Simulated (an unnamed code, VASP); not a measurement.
# Na3I2: VASP beside the unnamed code

```
Na I
1.0
     5.27039    0.00000    0.00000
    -2.63519    4.56429    0.00000
     0.00000    0.00000    6.10596
Na I
3 2
Direct
  0.66667 0.66667 0.00000
  0.33333 0.00000 0.00000
  0.00000 0.33333 0.00000
  0.00000 0.00000 0.22844
  0.00000 0.00000 0.77156
```

Alike in both runs: task relaxation of cell and atoms; functional PBE; k mesh 6 × 6 × 4; occupations gaussian, width 0.1 eV; no spin polarisation.

|  | VASP | unnamed code |
| --- | --- | --- |
| version | VASP 6.6.1 | unnamed code |
| potentials or method | VASP PAW PBE potentials, release 64 (Na_pv, I) | scalar-relativistic, plane waves, PAW |
| plane-wave cutoff (eV) | 600 | 420 |
| valence electrons in the cell | 35 | 61 |

|  | VASP | unnamed code | unnamed code less VASP |
| --- | --- | --- | --- |
| gap on the k mesh at the Fermi level, each at its own relaxed structure (eV) | none | none | - |
| relaxed volume (Å³/atom) | 74.67 | 66.67 | -7.998 |
| relaxed length of the cell vector where the two differ most in proportion (Å) | 9.178 | 8.595 | -0.5822 |

A gap of «none» marks a metal or a gap that the smearing closes. One of these differences is far larger than is usual between the two programs; its cause wasn't traced. VASP's potentials hold 35 valence electrons a cell and the unnamed code's 61, so a difference there can come from the potentials and not from the codes.

Spin-orbit coupling is off throughout. Noted on VASP's run: the volume moved by over 15 %.

Cost of the runs:

- unnamed code: 123 s of wall time on 1 thread of an AMD EPYC 9B14 (Zen 4), started by `dft run input.yaml --threads 1 --pin off --max-ram 2560MiB --backend cpu --events-out ev --progress --plain --runs-dir out`.

Each time is that of a single run on a shared host, so it is rough. The unnamed code's time covers its whole relaxation, of 14 steps. The unnamed code was a development build. These times show the scale of the cost.
